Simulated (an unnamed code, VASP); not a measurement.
One calculation of MoS2, two programs

```
S Mo
1.0
     3.15070    0.00000    0.00000
    -1.57535    2.72858    0.00000
     0.00000    0.00000   24.32000
S Mo
2 1
Direct
  0.66667 0.33333 0.31052
  0.66667 0.33333 0.43737
  0.33333 0.66667 0.37395
```

Alike in both runs: task single point; functional LDA; k mesh 12 × 12 × 1; occupations gaussian, width 0.04 eV; no spin polarisation.

|  | VASP | unnamed code |
| --- | --- | --- |
| version | VASP 6.6.1 | unnamed code |
| potentials or method | VASP PAW LDA potentials, release 64 (S, Mo_sv), cutoff 400 eV | scalar-relativistic, plane waves, PAW |
| valence electrons in the cell | 26 | 26 |

The unnamed code gave:

* gap on the k mesh at the Fermi level (eV): 1.71
* least direct gap on the mesh (eV): 1.74
* rms of the force components (eV/Å): 0.004

Question: Estimate VASP's values.

Answer: gap on the k mesh at the Fermi level (eV): 1.72; least direct gap on the mesh (eV): 1.75; rms of the force components (eV/Å): 0.004.

The unnamed code warns that its potentials were made for another functional, while VASP's fit it. LDA's correlation is that of Perdew and Zunger in VASP and of Perdew and Wang (1992) in the unnamed code.

Run times:

|  | VASP | unnamed code |
| --- | --- | --- |
| wall time | not given | 6.8 s |
| run on | 1 core | 2 threads |
| processor | AMD EPYC 7R43 (Zen 3) | Intel Xeon Platinum 8259CL (Skylake/Cascade Lake) |
| launch command | `mpirun -np 1 vasp_std > vasp.out` | `dft run input.yaml --threads 2 --pin off --max-ram 5120MiB --backend cpu --events-out ev --progress --plain --runs-dir out` |

Each run was timed once on a shared host, so it is rough. A time includes anything else that the run computed. The unnamed code was a development build.
